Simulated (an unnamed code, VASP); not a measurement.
One calculation of MgZr2N, two programs

Contents of INCAR:

```
SYSTEM = MgZr2N
PREC     = Accurate       ! precision mode
ENCUT    = 840            ! plane-wave cutoff, eV
EDIFF    = 1E-7           ! SCF threshold, eV
ISMEAR   = 0              ! smearing method
SIGMA    = 0.1            ! smearing width, eV
LREAL    = .FALSE.        ! projectors in reciprocal space
LASPH    = .TRUE.         ! aspherical terms in the spheres
NELM     = 120            ! most SCF steps
ALGO     = Normal         ! electronic algorithm
ISIF     = 3              ! what is computed and relaxed
LWAVE    = .FALSE.        ! write WAVECAR
LCHARG   = .FALSE.        ! write CHGCAR
GGA      = PE             ! functional
IBRION   = 2              ! ionic algorithm
NSW      = 90             ! ionic steps
EDIFFG   = -0.04          ! ionic threshold
GGA_COMPAT= .FALSE.      
NELMIN   = 4
```

KPOINTS

```
Automatic mesh
0
G
  6 6 6
  0 0 0
```

POSCAR

```
MgZr2N
1.0
    2.2235937700      1.2837924600      3.5904183900
   -2.2235937700      1.2837924600      3.5904183900
    0.0000000000     -2.5675849300      3.5904183900
Mg Zr N
1 2 1
Direct
    0.5000000000      0.5000000000      0.5000000000
    0.8245010100      0.8245010100      0.8245010100
    0.1754989900      0.1754989900      0.1754989900
    0.0000000000      0.0000000000      0.0000000000
```

Input for the unnamed code:

```yaml
crystal:
  lattice:
    - [2.22359377, 1.28379246, 3.59041839]
    - [-2.22359377, 1.28379246, 3.59041839]
    - [0.0, -2.56758493, 3.59041839]
  atoms:
    - { symbol: Mg, position: [0.5, 0.5, 0.5] }
    - { symbol: Zr, position: [0.82450101, 0.82450101, 0.82450101] }
    - { symbol: Zr, position: [0.17549899, 0.17549899, 0.17549899] }
    - { symbol: "N", position: [0.0, 0.0, 0.0] }
basis:
  ecutwfc: 420
kpoints:
  mp_grid: { grid: [6, 6, 6] }
hamiltonian:
  xc: pbe
scf:
  occupations: { method: gaussian, width: 0.1 }
  lower_state_search: "off"
output:
  forces: true
  stress: true
  eigenvalues: true
relax:
  adjacent_minimum: "off"
  f_tol: 0.04
  max_steps: 70
  cell: { stress_tol: 0.4 }
```

Alike in both runs: task relaxation of cell and atoms; functional PBE; k mesh 6 × 6 × 6; occupations gaussian, width 0.1 eV; no spin polarisation.

|  | VASP | unnamed code |
| --- | --- | --- |
| version | VASP 6.6.1 | unnamed code |
| potentials or method | VASP PAW PBE potentials, release 64 (Mg_sv, Zr_sv, N) | scalar-relativistic, plane waves, PAW |
| plane-wave cutoff (eV) | 840 | 420 |
| valence electrons in the cell | 39 | 39 |

VASP gave:

- gap on the k mesh at the Fermi level, each at its own relaxed structure (eV): none
- relaxed volume (Å³/atom): 21.66
- relaxed length of the cell vector where the two differ most in proportion (Å): 4.650

Q: Estimate the unnamed code's values.

A: gap on the k mesh at the Fermi level, each at its own relaxed structure (eV): none; relaxed volume (Å³/atom): 21.96; relaxed length of the cell vector where the two differ most in proportion (Å): 4.680.

A gap of «none» marks a metal or a gap that the smearing closes.

Noted on VASP's run: the volume moved by over 15 %.

Time and hardware:

- unnamed code: 47 s of wall time on 1 thread of an Arm Neoverse V1, started by `dft run input.yaml --threads 1 --pin off --max-ram 2560MiB --backend cpu --events-out ev --progress --plain --runs-dir out`.

Each time is that of a single run on a shared host, so it is rough. The unnamed code's time covers its whole relaxation, of 13 steps. The unnamed code was a development build. These times show the scale of the cost.
